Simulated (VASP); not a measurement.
# LiTi8O16 (a cell with a defect) in VASP: a series of runs, part 3 of 3

VASP 6.6.1. The steps go on from the part before.

### Step 5. Single point, PBE

INCAR

```
SYSTEM = LiTi8O16
PREC = Accurate ; ENCUT = 520
EDIFF = 1E-6 ; ISMEAR = -1
SIGMA = 0.01 ; LREAL = Auto
LASPH = .TRUE. ; NELM = 60
ALGO = Normal ; ISIF = 2
LWAVE = .FALSE. ; LCHARG = .FALSE.
GGA = PE ; NELECT = 194.0
NBANDS = 116
```

KPOINTS

```
regular mesh
0
G
  1 1 1
  0 0 0
```

POSCAR

```
LiTi8O16
1.0
    0.0000000000     -7.5970067500      0.0000000000
    7.5970067500      0.0000000000      0.0000000000
   -1.8992516900      1.8992516900      4.8515712600
Ti O Li
8 16 1
Direct
   -0.0036873518      0.0027744037     -0.0017827214
    0.3799825569      0.1153595197      0.4906890721
   -0.0065447220      0.5038358960     -0.0087320164
    0.3819037719      0.6283576796      0.4936452278
    0.4939332464      0.0035389210     -0.0087006864
    0.8669920811      0.1131722955      0.4878893606
    0.4946711837      0.5009890667     -0.0158523901
    0.8680245080      0.6272399385      0.4911145013
    0.4954744066      0.2222639083      0.8981065652
    0.0995718348      0.1205316688      0.4045429604
    0.2739407403      0.0009184740      0.0837654397
    0.3757583205      0.3966071897      0.5778478455
    0.4935520483      0.7241574772      0.8979511516
    0.0994121079      0.5998176130      0.4040462141
    0.2722728096      0.5138171521      0.0765556106
    0.3736860196      0.8961478431      0.5785700858
    0.9833489437      0.2237622815      0.9054790221
    0.5997987270      0.1227773001      0.4035647206
    0.7720577967      0.0026319962      0.0842333294
    0.8953360955      0.3968134372      0.5785375190
    0.9814632693      0.7246336963      0.9009712041
    0.5985388202      0.6077075629      0.4002952643
    0.7717167631      0.5159279947      0.0815950089
    0.8866553659      0.8972671769      0.5818137772
    0.1169545447      0.3796172045      0.4928106529
```

Potentials or basis: VASP PAW PBE potentials, release 64 (Ti_sv, O, Li_sv).

Run with:

```sh
$ cat potpaw_PBE.64/Ti_sv/POTCAR potpaw_PBE.64/O/POTCAR potpaw_PBE.64/Li_sv/POTCAR > POTCAR
$ mpirun -np 1 vasp_gam > vasp.out
```

OUTCAR:

```text
SYSTEM = LiTi8O16
   PREC = Accurate
   ENCUT = 520
   EDIFF = 1E-6
   ISMEAR = -1
   LREAL = Auto
   LASPH = .TRUE.
   NELM = 60
   ISIF = 2
   GGA = PE
   NELECT = 194.0

 ion  position               nearest neighbor table
   1  0.996  0.003  0.998-  17 1.91  19 1.92  10 1.98  21 1.99  11 2.00  24 2.02
   2  0.380  0.115  0.491-  16 1.89  18 1.90  11 1.98   9 1.98  10 2.02  12 2.03
   3  0.993  0.504  0.991-  21 1.90  23 1.91  15 2.00  20 2.00  14 2.00  17 2.01
   4  0.382  0.628  0.494-  22 1.88  16 1.93  13 1.96  12 1.97  14 2.02  15 2.03  25 2.76
   5  0.494  0.004  0.991-   9 1.90  11 1.91  19 2.00  18 2.00  13 2.00  16 2.01
   6  0.867  0.113  0.488-  24 1.88  18 1.93  19 1.96  10 1.98  17 2.03  20 2.03  25 2.76
   7  0.495  0.501  0.984-  13 1.91  15 1.92  12 1.98  23 1.98   9 2.01  22 2.02
   8  0.868  0.627  0.491-  22 1.93  24 1.93  20 1.96  14 1.97  23 1.99  21 1.99  25 2.67
   9  0.495  0.222  0.898-   5 1.90   2 1.98   7 2.01
  10  0.100  0.121  0.405-  25 1.85   1 1.98   6 1.98   2 2.02
  11  0.274  0.001  0.084-   5 1.91   2 1.98   1 2.00
  12  0.376  0.397  0.578-  25 1.85   4 1.97   7 1.98   2 2.03
  13  0.494  0.724  0.898-   7 1.91   4 1.96   5 2.00
  14  0.099  0.600  0.404-  25 1.89   8 1.97   3 2.00   4 2.02
  15  0.272  0.514  0.077-   7 1.92   3 2.00   4 2.03
  16  0.374  0.896  0.579-   2 1.89   4 1.93   5 2.01
  17  0.983  0.224  0.905-   1 1.91   3 2.01   6 2.03
  18  0.600  0.123  0.404-   2 1.90   6 1.93   5 2.00
  19  0.772  0.003  0.084-   1 1.92   6 1.96   5 2.00
  20  0.895  0.397  0.579-  25 1.89   8 1.96   3 2.00   6 2.03
  21  0.981  0.725  0.901-   3 1.90   1 1.99   8 1.99
  22  0.599  0.608  0.400-   4 1.88   8 1.93   7 2.02
  23  0.772  0.516  0.082-   3 1.91   7 1.98   8 1.99
  24  0.887  0.897  0.582-   6 1.88   8 1.93   1 2.02
  25  0.117  0.380  0.493-  10 1.85  12 1.85  14 1.89  20 1.89   8 2.67   4 2.76   6 2.76

  LATTYP: Found a base centered monoclinic cell.
 ALAT       =    10.7437899793
 B/A-ratio  =     1.0000000000
 C/A-ratio  =     0.5161543360
 COS(beta)  =    -0.4843512549

  Lattice vectors:

 A1 = (   0.0000000000,  -7.5970067500,   0.0000000000)
[... 176 lines left out ...]
   GGA     = PE    functional components
   LHFCALC =     F    Hartree Fock is set to
   AEXX    =    0.0000 exact exchange contribution
   IVDW    =     0    specifies the selected vdW correction
   LEPSILON=     F    determine dielectric tensor
   LRPA    =     F    only Hartree local field effects (RPA)
 non-spin polarized calculation
  energy-cutoff  :      520.00
  volume of cell :      280.01
 maximum number of plane-waves:      3769
 NGX is ok and might be reduce to    60

 number of electron     194.0000007 magnetization

 Free energy of the ion-electron system (eV)
  ---------------------------------------------------
  ext. energy  EPLUGINS =         0.00000000
  ---------------------------------------------------
  free energy    TOTEN  =      -225.52814802 eV

  energy without entropy =     -225.52814802  energy(sigma->0) =     -225.52814802

 E-fermi :   3.6405     XC(G=0): -10.6516

 val. band max:        3.3558285511   @ k =   0.0000   0.0000   0.0000
 cond. band min:       5.8024456059   @ k =   0.0000   0.0000   0.0000
 fundamental gap:      2.4466170547
 Fermi energy:         3.6405476813

 k-point     1 :       0.0000    0.0000    0.0000
  band No.  band energies     occupation
      1     -53.0486      2.00000
      2     -53.0115      2.00000
      3     -52.9929      2.00000
      4     -52.9873      2.00000
      5     -52.9577      2.00000
      6     -52.9486      2.00000
[... 101 lines left out ...]
    108       7.0697      0.00000
    109       7.1423      0.00000
 [bands above 109 left out]

------------------------ aborting loop because EDIFF is reached ----------------------------------------

  FORCE on cell =-STRESS in cart. coord.  units (eV):
  Direction    XX          YY          ZZ          XY          YZ          ZX
  --------------------------------------------------------------------------------------
  -------------------------------------------------------------------------------------
  Total      -11.6750404    -11.6521072      2.9132020     -0.4890192     -1.6073625      1.2787440
  in kB      -66.8038565    -66.6726342     16.6691609     -2.7981375     -9.1972284      7.3168938
  external PRESSURE =     -38.9357766 kB  Pullay stress =       0.0000000 kB

 VOLUME and BASIS-vectors are now :
 -----------------------------------------------------------------------------
  energy-cutoff  :      520.00
  volume of cell :      280.01
      direct lattice vectors                 reciprocal lattice vectors
     0.000000000 -7.597006750  0.000000000     0.000000000 -0.131630790  0.051529698
     7.597006750  0.000000000  0.000000000     0.131630790  0.000000000  0.051529698
    -1.899251690  1.899251690  4.851571260     0.000000000  0.000000000  0.206118790

 POSITION                                       TOTAL-FORCE (eV/Angst)
 -----------------------------------------------------------------------------------
     -1.87479     -5.67313      4.84292        -0.024698     -0.010281     -0.006108
     -0.05555     -1.95479      2.38061         0.024063      0.021863     -0.003968
      1.94498     -5.66462      4.80921        -0.024790     -0.017079     -0.000563
      3.83608     -1.96377      2.39495        -0.006374      0.024835     -0.002555
     -1.85584     -1.86969      4.80936        -0.044850     -0.015657     -0.004313
     -0.06685     -5.65992      2.36703         0.040300     -0.000956      0.011415
[... 17 lines left out ...]
      5.71153     -5.63092      2.82271        -0.025972      0.000459     -0.009772
      1.94798      0.04747      2.39091         0.002173     -0.000528      0.006163
 -----------------------------------------------------------------------------------
    total drift:                               -0.010696      0.010455     -0.023443

  FREE ENERGIE OF THE ION-ELECTRON SYSTEM (eV)
  ---------------------------------------------------
  free  energy   TOTEN  =      -225.5281480217 eV

  energy  without entropy=     -225.5281480217  energy(sigma->0) =     -225.52814802
```

stdout:

```text
POSCAR found type information on POSCAR TiO Li
 POSCAR found :  3 types and      25 ions
 scaLAPACK will be used
 LDA part: xc-table for (Slater+PW92), standard interpolation
 POSCAR, INCAR and KPOINTS ok, starting setup
 FFT: planning ... GRIDC
 FFT: planning ... GRID_SOFT
 FFT: planning ... GRID
 WAVECAR not read
 entering main loop
 the old and the new charge density differ
 old charge density:   195.00000 new  194.00000
    0.630E+01
```

Run time: 89 s. Hardware: 1 thread of Intel Xeon Platinum 8259CL at 2.50GHz (Skylake/Cascade Lake), shared host; peak memory 0.37 GiB.

What came out:

```
Free energy   : -225.5281 eV
Largest force : 0.052 eV/Å
```

Forces in eV/Å, atoms in the order of the input:
```
Ti  -0.025 -0.010 -0.006
Ti   0.024  0.022 -0.004
Ti  -0.025 -0.017 -0.001
Ti  -0.006  0.025 -0.003
Ti  -0.045 -0.016 -0.004
Ti   0.040 -0.001  0.011
Ti  -0.024 -0.022 -0.004
Ti   0.009  0.000  0.000
O    0.032 -0.011  0.027
O   -0.010  0.001  0.028
O   -0.008  0.027 -0.025
O   -0.014 -0.007 -0.029
O    0.033 -0.013  0.038
O    0.017 -0.003  0.014
O   -0.001  0.032 -0.024
O   -0.004  0.012 -0.017
O    0.035 -0.004  0.014
O    0.009 -0.018  0.019
O   -0.010  0.011 -0.030
O   -0.024  0.009 -0.022
O    0.024  0.002  0.020
O    0.002 -0.034  0.016
O   -0.003  0.014 -0.014
O   -0.026  0.000 -0.010
Li   0.002 -0.001  0.006
```

Levels at points of the mesh, in eV from the Fermi level:
```tsv
k point	band 94	band 95	band 96	band 97	band 98	band 99	band 100	band 101
(0.00, 0.00, 0.00)	-0.84	-0.78	-0.61	-0.28	2.16	2.54	2.80	2.81
```

Caveat: the k points lie up to 1.28 Å⁻¹ apart, too coarse for converged energies, forces and pressures; the cell carries a net charge on a neutralising background, which shifts energy and pressure; the cell is charged against a uniform background, so pressure and absolute levels hang on convention; the cutoff is under 1.25 times the usual one of these potentials, so pressure, stress and relaxed cells hold a basis-set (Pulay) error.
